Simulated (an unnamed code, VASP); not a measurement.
**One calculation of BeS3, two programs**

```xyz
4
Lattice="0.0000 3.0495 3.0495 3.0495 0.0000 3.0495 3.0495 3.0495 0.0000" Properties=species:S:1:pos:R:3 pbc="T T T"
Be    0.0000    0.0000    0.0000
S     3.0495    3.0495    3.0495
S     1.5247    1.5247    1.5247
S     4.5742    4.5742    4.5742
```

Alike in both runs: task relaxation of cell and atoms; functional PBE; k mesh 6 × 6 × 6; occupations gaussian, width 0.1 eV; no spin polarisation.

|  | VASP | unnamed code |
| --- | --- | --- |
| version | VASP 6.6.1 | unnamed code |
| potentials or method | VASP PAW PBE potentials, release 64 (Be, S), cutoff 600 eV | scalar-relativistic, plane waves, PAW |
| valence electrons in the cell | 20 | 20 |

```tsv
	VASP	unnamed code	unnamed code less VASP
gap on the k mesh at the Fermi level, each at its own relaxed structure (eV)	none	none	-
relaxed volume (Å³/atom)	14.05	14.08	+0.032
relaxed cell length with the largest relative difference (Å)	4.300	4.303	+0.0033
```

A gap of «none» marks a metal or a gap that the smearing closes.

Cost of the runs:

- unnamed code: 2.6 s of wall time on 1 thread of an Intel Xeon Platinum 8488C (Sapphire Rapids), started by `dft run input.yaml --threads 1 --pin off --max-ram 2560MiB --backend cpu --events-out ev --progress --plain --runs-dir out`.

Each time is that of a single run on a host shared with other jobs, which can slow it. The unnamed code's time covers its whole relaxation, of 3 steps. The unnamed code was a development build. These times show the scale of the cost.
